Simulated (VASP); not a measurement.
# KBr in VASP: a series of runs, part 2 of 2

VASP 6.6.1.

### Step 4. Relaxation of cell and atoms, RPBE+D3(BJ)

This run uses another cell than the first one, of 35.94 Å³/atom.

The input, INCAR:

```
SYSTEM = KBr
PREC = Accurate
ENCUT = 600
EDIFF = 1E-6
ISMEAR = -1
SIGMA = 0.05
LREAL = .False.
LASPH = .True.
NELM = 80
ALGO = Normal
ISIF = 3
LWAVE = .False.
LCHARG = .False.
GGA = RP
IVDW = 12
IBRION = 2
NSW = 60
EDIFFG = -0.01
```

The input, KPOINTS:

```
regular mesh
0
Gamma
  7 7 7
  0 0 0
```

The input, POSCAR:

```
KBr
1.0
    0.0000000000      3.3000000000      3.3000000000
    3.3000000000      0.0000000000      3.3000000000
    3.3000000000      3.3000000000      0.0000000000
Br K
1 1
Direct
    0.5000000000      0.5000000000      0.5000000000
    0.0000000000      0.0000000000      0.0000000000
```

Potentials or basis: VASP PAW PBE potentials, release 64 (Br, K_sv).

The run is started by

```bash
cat potpaw_PBE.64/Br/POTCAR potpaw_PBE.64/K_sv/POTCAR > POTCAR
mpirun -np 1 vasp_std > vasp.out
```

OUTCAR:

```text
SYSTEM = KBr
   PREC = Accurate
   ENCUT = 600
   EDIFF = 1E-6
   ISMEAR = -1
   LREAL = .False.
   LASPH = .True.
   NELM = 80
   ISIF = 3
   GGA = RP
   IVDW = 12
   IBRION = 2
   NSW = 60
   EDIFFG = -0.01
 IVDW          = 12

 ion  position               nearest neighbor table
   1  0.500  0.500  0.500-   2 3.30   2 3.30   2 3.30   2 3.30   2 3.30   2 3.30
   2  0.000  0.000  0.000-   1 3.30   1 3.30   1 3.30   1 3.30   1 3.30   1 3.30

  LATTYP: Found a face centered cubic cell.
 ALAT       =     6.6000000000

  Lattice vectors:

 A1 = (   0.0000000000,   3.3000000000,   3.3000000000)
 A2 = (   3.3000000000,   0.0000000000,   3.3000000000)
 A3 = (   3.3000000000,   3.3000000000,   0.0000000000)

Analysis of symmetry for initial positions (statically):
=====================================================================
 Subroutine PRICEL returns:
 Original cell was already a primitive cell.

 Routine SETGRP: Setting up the symmetry group for a
 face centered cubic supercell.

 Subroutine GETGRP returns: Found 48 space group operations
 (whereof 48 operations were pure point group operations)
 out of a pool of 48 trial point group operations.

The static configuration has the point symmetry O_h .

Analysis of symmetry for dynamics (positions and initial velocities):
=====================================================================
 Subroutine PRICEL returns:
 Original cell was already a primitive cell.

 Routine SETGRP: Setting up the symmetry group for a
 face centered cubic supercell.

 Subroutine GETGRP returns: Found 48 space group operations
 (whereof 48 operations were pure point group operations)
 out of a pool of 48 trial point group operations.

The dynamic configuration has the point symmetry O_h .

 Subroutine INISYM returns: Found 48 space group operations
 (whereof 48 operations are pure point group operations),
 and found     1 'primitive' translations

----------------------------------------------------------------------------------------

                                     Primitive cell

  volume of cell :      71.8740

  direct lattice vectors                    reciprocal lattice vectors
     0.000000000  3.300000000  3.300000000    -0.151515152  0.151515152  0.151515152
     3.300000000  0.000000000  3.300000000     0.151515152 -0.151515152  0.151515152
     3.300000000  3.300000000  0.000000000     0.151515152  0.151515152 -0.151515152

  length of vectors
     4.666904756  4.666904756  4.666904756     0.262431941  0.262431941  0.262431941

  position of ions in fractional coordinates (direct lattice)
     0.500000000  0.500000000  0.500000000
     0.000000000  0.000000000  0.000000000

  ion indices of the primitive-cell ions
   primitive index   ion index
                 1           1
                 2           2

----------------------------------------------------------------------------------------

 KPOINTS: regular mesh

Automatic generation of k-mesh.
 Grid dimensions read from file:
 generate k-points for:    7    7    7

 Generating k-lattice:

  Cartesian coordinates                     Fractional coordinates (reciprocal lattice)
    -0.021645022  0.021645022  0.021645022     0.142857143  0.000000000  0.000000000
     0.021645022 -0.021645022  0.021645022     0.000000000  0.142857143  0.000000000
     0.021645022  0.021645022 -0.021645022     0.000000000  0.000000000  0.142857143

  Length of vectors
     0.037490277  0.037490277  0.037490277

  Shift w.r.t. Gamma in fractional coordinates (k-lattice)
     0.000000000  0.000000000  0.000000000

 Subroutine IBZKPT returns following result:
 ===========================================

 Found     20 irreducible k-points:

 Following reciprocal coordinates:
            Coordinates               Weight
  0.000000  0.000000  0.000000      1.000000
  0.142857  0.000000  0.000000      8.000000
  0.285714  0.000000  0.000000      8.000000
  0.428571  0.000000  0.000000      8.000000
  0.142857  0.142857  0.000000      6.000000
  0.285714  0.142857  0.000000     24.000000
[... 12 lines left out ...]
 -0.428571  0.428571  0.142857     24.000000
 -0.285714  0.428571  0.142857     24.000000
   k-points           NKPTS =     20   k-points in BZ     NKDIM =     20   number of bands    NBANDS=     12
   number of dos      NEDOS =    301   number of ions     NIONS =      2
   total plane-waves  NPLWV =  64000
   dimension x,y,z NGX =    40 NGY =   40 NGZ =   40
   dimension x,y,z NGXF=    80 NGYF=   80 NGZF=   80
   ions per type =               1   1
   NGX,Y,Z   is equivalent  to a cutoff of  14.25, 14.25, 14.25 a.u.
   NGXF,Y,Z  is equivalent  to a cutoff of  28.50, 28.50, 28.50 a.u.
 SYSTEM =  KBr
   PREC   = accura    normal or accurate (medium, high low for compatibility)
   ISTART =      0    job   : 0-new  1-cont  2-samecut
   ICHARG =      2    charge: 1-file 2-atom 10-const
   ISPIN  =      1    spin polarized calculation?
   LNONCOLLINEAR =      F non collinear calculations
   LSORBIT =      F    spin-orbit coupling
   LASPH  =      T    aspherical Exc in radial PAW
   ENCUT  =  600.0 eV  44.10 Ry    6.64 a.u.   9.32  9.32  9.32*2*pi/ulx,y,z
   NELM   =     80;   NELMIN=  2; NELMDL= -5     # of ELM steps
   EDIFF  = 0.1E-05   stopping-criterion for ELM
   LREAL  =      F    real-space projection
   EDIFFG = -.1E-01   stopping-criterion for IOM
   NSW    =     60    number of steps for IOM
   IBRION =      2    ionic relax: 0-MD 1-quasi-New 2-CG
   NFREE  =      1    steps in history (QN), initial steepest desc. (CG)
   ISIF   =      3    stress and relaxation
   ISYM   =      2    0-nonsym 1-usesym 2-fastsym
   POTIM  = 0.5000    time-step for ionic-motion
   TEBEG  =    0.0;   TEEND  =   0.0 temperature during run
   PSTRESS=    0.0 pullay stress
   NELECT =      16.0000    total number of electrons
   NUPDOWN=      -1.0000    fix difference up-down
   EMIN   =  10.00;   EMAX   =-10.00  energy-range for DOS
   EFERMI =   0.00;   METHOD = LEGACY
   ISMEAR =    -1;   SIGMA  =   0.05  broadening in eV -4-tet -1-fermi 0-gaus
   EFERMI_NEDOS =   21; number of points for ismear=-14 and -15
   IALGO  =     38    algorithm
   IMIX   =      4    mixing-type and parameters
     AMIX     =   0.40;   BMIX     =  1.00
     AMIX_MAG =   1.60;   BMIX_MAG =  1.00
  volume/ion in A,a.u.               =      35.94       242.51
  Fermi-wavevector in a.u.,A,eV,Ry     =   0.992181  1.874950 13.393889  0.984423
  Thomas-Fermi vector in A             =   2.123975
   LORBIT       =      0    0 simple, 1 ext, 2 COOP (PROOUT), +10 PAW based schemes
   GGA     = RP    functional components
   LHFCALC =     F    Hartree Fock is set to
   AEXX    =    0.0000 exact exchange contribution
   IVDW    =    12    specifies the selected vdW correction
   LEPSILON=     F    determine dielectric tensor
   LRPA    =     F    only Hartree local field effects (RPA)
 conjugate gradient relaxation of ions
 non-spin polarized calculation
  energy-cutoff  :      600.00
  volume of cell :       71.87
 maximum number of plane-waves:      2421
 NGX is ok and might be reduce to    40

--------------------------------------- Ionic step        1  -------------------------------------------

 number of electron      16.0000000 magnetization

 Free energy of the ion-electron system (eV)
  ---------------------------------------------------
  ext. energy  EPLUGINS =         0.00000000
  ---------------------------------------------------
  free energy    TOTEN  =        -5.85972421 eV

  energy without entropy =       -5.85972421  energy(sigma->0) =       -5.85972421

 E-fermi :  -0.4709     XC(G=0):  -7.0258

 val. band max:       -1.6076569206   @ k =   0.0000   0.0000   0.0000
 cond. band min:       3.1646248164   @ k =   0.0000   0.0000   0.0000
 fundamental gap:      4.7722817370
 Fermi energy:        -0.4708564183

 k-point     1 :       0.0000    0.0000    0.0000
  band No.  band energies     occupation
      1     -29.5044      2.00000
      2     -13.8532      2.00000
      3     -12.9360      2.00000
      4     -12.9360      2.00000
      5     -12.9360      2.00000
      6      -1.6077      2.00000
      7      -1.6077      2.00000
      8      -1.6077      2.00000
      9       3.1646      0.00000
     10       6.1824      0.00000
     11       6.1824      0.00000
     12       6.1824      0.00000
[... 396 lines left out ...]
  FREE ENERGIE OF THE ION-ELECTRON SYSTEM (eV)
  ---------------------------------------------------
  free  energy   TOTEN  =        -7.9775085265 eV

  energy  without entropy=       -7.9775085265  energy(sigma->0) =       -7.97750853

[... ionic steps 4 to 14 ...]

--------------------------------------- Ionic step       15  -------------------------------------------

 number of electron      16.0000000 magnetization

------------------------ aborting loop because EDIFF is reached ----------------------------------------

 Edisp (eV)   -2.74691

 E8    (eV) :    -1.8665
[... 69 lines left out ...]
  energy  without entropy=       -7.9790695483  energy(sigma->0) =       -7.97906955

--------------------------------------- Ionic step       17  -------------------------------------------

 number of electron      16.0000000 magnetization

 Free energy of the ion-electron system (eV)
  ---------------------------------------------------
  ext. energy  EPLUGINS =         0.00000000
  ---------------------------------------------------
  free energy    TOTEN  =        -5.22995073 eV

  energy without entropy =       -5.22995073  energy(sigma->0) =       -5.22995073

 E-fermi :   0.7410     XC(G=0):  -8.2087

 val. band max:       -0.2851185040   @ k =   0.0000   0.0000   0.0000
 cond. band min:       5.3545306366   @ k =   0.0000   0.0000   0.0000
 fundamental gap:      5.6396491406
 Fermi energy:         0.7410331494

 k-point     1 :       0.0000    0.0000    0.0000
  band No.  band energies     occupation
      1     -27.7100      2.00000
      2     -12.9674      2.00000
      3     -11.1618      2.00000
      4     -11.1618      2.00000
      5     -11.1618      2.00000
      6      -0.2851      2.00000
      7      -0.2851      2.00000
      8      -0.2851      2.00000
      9       5.3545      0.00000
     10       7.3902      0.00000
     11       7.3902      0.00000
     12       7.3902      0.00000
[... 316 lines left out ...]
  FREE ENERGIE OF THE ION-ELECTRON SYSTEM (eV)
  ---------------------------------------------------
  free  energy   TOTEN  =        -7.9790765350 eV

  energy  without entropy=       -7.9790765350  energy(sigma->0) =       -7.97907653

 reached required accuracy - stopping structural energy minimisation
```

It took 81 s on 1 thread of Intel Xeon 6975P-C (Granite Rapids), shared host; peak memory 0.26 GiB.

What came out:

```
Free energy                           : -7.9791 eV
Relaxed volume                        : 27.40 Å³/atom
Relaxed cell                          : a = 4.263 Å, b = 4.263 Å, c = 4.263 Å, α = 60.00°, β = 60.00°, γ = 60.00°
Space group after relaxing (to 0.1 Å) : Fm-3m (No. 225)
Energy gained by relaxing             : 164.8 meV/atom
Ionic steps                           : 17
Pressure after relaxing               : -0.1 GPa
Band gap on the k mesh                : 5.64 eV
Dispersion energy per atom            : -1.375 eV
```

Step by step:
```tsv
step	energy change (eV)	largest force (eV/Å)	pressure (GPa)	volume (Å³)
1	0.0000	0.0000	-4.65	71.87
2	-0.2579	0.0000	-2.98	61.56
3	-0.3280	0.0000	-0.54	55.63
4	-0.3295	0.0000	0.12	54.53
5	-0.3295	0.0000	-0.08	54.84
6	-0.3295	0.0000	-0.08	54.84
7	-0.3295	0.0000	-0.10	54.84
8	-0.3295	0.0000	-0.07	54.84
9	-0.3295	0.0000	-0.07	54.84
10	-0.3295	0.0000	-0.07	54.84
11	-0.3295	0.0000	-0.07	54.84
12	-0.3295	0.0000	-0.07	54.83
13	-0.3295	0.0000	-0.08	54.83
14	-0.3295	0.0000	-0.08	54.83
15	-0.3295	0.0000	-0.09	54.83
16	-0.3295	0.0000	-0.06	54.82
17	-0.3296	0.0000	-0.06	54.80
```

Final structure:
```
Br K
1.0
     0.00000    3.01466    3.01466
     3.01466    0.00000    3.01466
     3.01466    3.01466    0.00000
Br K
1 1
Direct
  0.50000 0.50000 0.50000
  0.00000 0.00000 0.00000
```

Caveat: the volume moved by over 15 % at a fixed basis, so the end points are rough; the dispersion term is far too large for a dense solid, which distorts pressure and volume; the PAW data sets were made with another functional, which shifts forces and pressure a little; an odd mesh through Γ misses points on the zone boundary, where band edges can lie.

### Step 5. Relaxation of cell and atoms, RPBE+D4

This run uses another cell than the first one, of 35.94 Å³/atom.

The input, INCAR:

```
SYSTEM = KBr
PREC = Accurate
ENCUT = 600
EDIFF = 1E-7
ISMEAR = -1
SIGMA = 0.05
LREAL = .FALSE.
LASPH = .TRUE.
NELM = 100
ALGO = Normal
ISIF = 3
LWAVE = .FALSE.
LCHARG = .FALSE.
GGA = RP
IVDW = 13
IBRION = 2
NSW = 60
EDIFFG = -0.01
```

The input, KPOINTS:

```
Automatic mesh
0
G
  7 7 7
  0 0 0
```

POSCAR is that of step 4.

The run is started by

```bash
cat potpaw_PBE.64/Br/POTCAR potpaw_PBE.64/K_sv/POTCAR > POTCAR
mpirun -np 1 vasp_std > vasp.out
```

Wall time 41 s (1 thread of Intel Xeon 6975P-C (Granite Rapids), shared host); peak memory 0.26 GiB.

The run converged. Its results:

| Item | Value |
| --- | --- |
| Free energy | -6.2923 eV |
| Relaxed volume | 38.61 Å³/atom |
| Relaxed cell | a = 4.780 Å, b = 4.780 Å, c = 4.780 Å, α = 60.00°, β = 60.00°, γ = 60.00° |
| Space group after relaxing (to 0.1 Å) | Fm-3m (No. 225) |
| Energy gained by relaxing | 8.2 meV/atom |
| Ionic steps | 4 |
| Pressure after relaxing | 0.0 GPa |
| Band gap on the k mesh | 4.58 eV |
| Dispersion energy per atom | -0.191 eV |

Step by step:
```csv
step,energy change (eV),largest force (eV/Å),pressure (GPa),volume (Å³)
1,0.0000,0.0000,1.06,71.87
2,-0.0122,0.0000,0.51,74.38
3,-0.0163,0.0000,-0.09,77.72
4,-0.0165,0.0000,0.00,77.22
```

Final structure:
```
Br K
1.0
     0.00000    3.37980    3.37980
     3.37980    0.00000    3.37980
     3.37980    3.37980    0.00000
Br K
1 1
Direct
  0.50000 0.50000 0.50000
  0.00000 0.00000 0.00000
```

Levels at points of the mesh, in eV from the valence-band top:
```csv
k point,band 5,band 6,band 7,band 8,band 9,band 10,band 11,band 12
"(0.00, 0.00, 0.00)",-11.49,0.00,0.00,0.00,4.58,7.76,7.76,7.76
```

Caveat: the PAW data sets were made with another functional, which shifts forces and pressure a little; an odd mesh through Γ misses points on the zone boundary, where band edges can lie.

### Step 6. Overview

```tsv
task	level	cell	k mesh	cutoff (eV)	smearing	tolerance level	purpose	dipole correction	gap on the mesh (eV)	pressure (GPa)	relaxed volume (Å³/atom)	largest force (eV/Å)
single point	MS2	a = 4.690, b = 4.690, c = 4.667 Å, angles 60.2, 60.2, 59.7°, 2 atoms, atomic positions A	6 × 6 × 6	340	gaussian 0.03 eV	standard	forces	-	5.10	0.0	-	0.05
single point	MS2	a = 4.690, b = 4.690, c = 4.667 Å, angles 60.2, 60.2, 59.7°, 2 atoms, atomic positions A	11 × 11 × 11	650	gaussian 0.03 eV	standard	forces	-	5.10	0.0	-	0.05
relaxation of cell and atoms	RPBE+D3(BJ)	relaxed from a = 4.667 Å, angles 60.0°, 2 atoms, atomic positions B	7 × 7 × 7	600	fermi-dirac 0.05 eV	-	-	no	5.64	-0.1	27.40	-
relaxation of cell and atoms	RPBE+D4	relaxed from a = 4.667 Å, angles 60.0°, 2 atoms, atomic positions B	7 × 7 × 7	600	fermi-dirac 0.05 eV	-	-	no	4.58	0.0	38.61	-
```

Alike in all rows: potentials or basis VASP PAW PBE potentials, release 64 (Br, K_sv); no spin polarisation.

Caveats: the PAW data sets were made with another functional, which shifts forces and pressure a little; an odd mesh through Γ misses points on the zone boundary, where band edges can lie (at least some runs); the volume moved by over 15 % at a fixed basis, so the end points are rough (at least some runs); the dispersion term is far too large for a dense solid, which distorts pressure and volume (at least some runs).

Absolute energies hang on the potentials; compare differences alone.
